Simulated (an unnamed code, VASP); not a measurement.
## Two plane-wave programs on Cu2H

INCAR

```
SYSTEM = Cu2H
ALGO = Normal
EDIFF = 1E-7
EDIFFG = -0.04
ENCUT = 600
GGA = PE
IBRION = 2
ISIF = 3
ISMEAR = 0
LASPH = .TRUE.
LCHARG = .FALSE.
LREAL = .FALSE.
LWAVE = .FALSE.
NELM = 100
NSW = 90
PREC = Accurate
SIGMA = 0.1
```

File KPOINTS:

```
k-points
0
G
  6 6 6
  0 0 0
```

Contents of POSCAR:

```
Cu2H
1.0
    1.4623515618      0.8442890679      4.4166758051
   -1.4623515618      0.8442890679      4.4166758051
    0.0000000000     -1.6885781357      4.4166758051
Cu H
2 1
Direct
    0.7500000000      0.7500000000      0.7500000000
    0.2500000000      0.2500000000      0.2500000000
    0.0000000000      0.0000000000      0.0000000000
```

Input for the unnamed code:

```yaml
crystal:
  lattice:
    - [1.4623515618, 0.8442890679, 4.4166758051]
    - [-1.4623515618, 0.8442890679, 4.4166758051]
    - [0.0, -1.6885781357, 4.4166758051]
  atoms:
    - { symbol: Cu, position: [0.75, 0.75, 0.75] }
    - { symbol: Cu, position: [0.25, 0.25, 0.25] }
    - { symbol: H, position: [0.0, 0.0, 0.0] }
basis:
  ecutwfc: 420
kpoints:
  mp_grid: { grid: [6, 6, 6] }
hamiltonian:
  xc: pbe
scf:
  occupations: { method: gaussian, width: 0.1 }
  lower_state_search: "off"
output:
  forces: true
  stress: true
  eigenvalues: true
relax:
  adjacent_minimum: "off"
  f_tol: 0.04
  max_steps: 70
  cell: { stress_tol: 0.4 }
```

Alike in both runs: task relaxation of cell and atoms; functional PBE; k mesh 6 × 6 × 6; occupations gaussian, width 0.1 eV; no spin polarisation.

```csv
,VASP,unnamed code
version,VASP 6.6.1,unnamed code
potentials or method,"VASP PAW PBE potentials, release 64 (Cu, H), cutoff 600 eV","scalar-relativistic, plane waves, PAW"
valence electrons in the cell,23,39
```

```tsv
	VASP	unnamed code	unnamed code less VASP
gap on the k mesh at the Fermi level, each at its own relaxed structure (eV)	none	none	-
relaxed volume (Å³/atom)	8.91	8.90	-0.016
relaxed cell length with the largest relative difference (Å)	4.682	4.680	-0.0024
```

A gap of «none» marks a metal or a gap that the smearing closes. VASP's potentials hold 23 valence electrons a cell and the unnamed code's 39, so a difference there can come from the potentials and not from the codes.

The k mesh is coarse, so the values compare programs but aren't converged. Noted on VASP's run: the volume moved by over 15 %.

Wall times: PBE cell relaxation in the unnamed code, 11 s on one thread of Intel Xeon Platinum 8375C (Ice Lake). The hosts were shared with other jobs. The unnamed code was a development build.
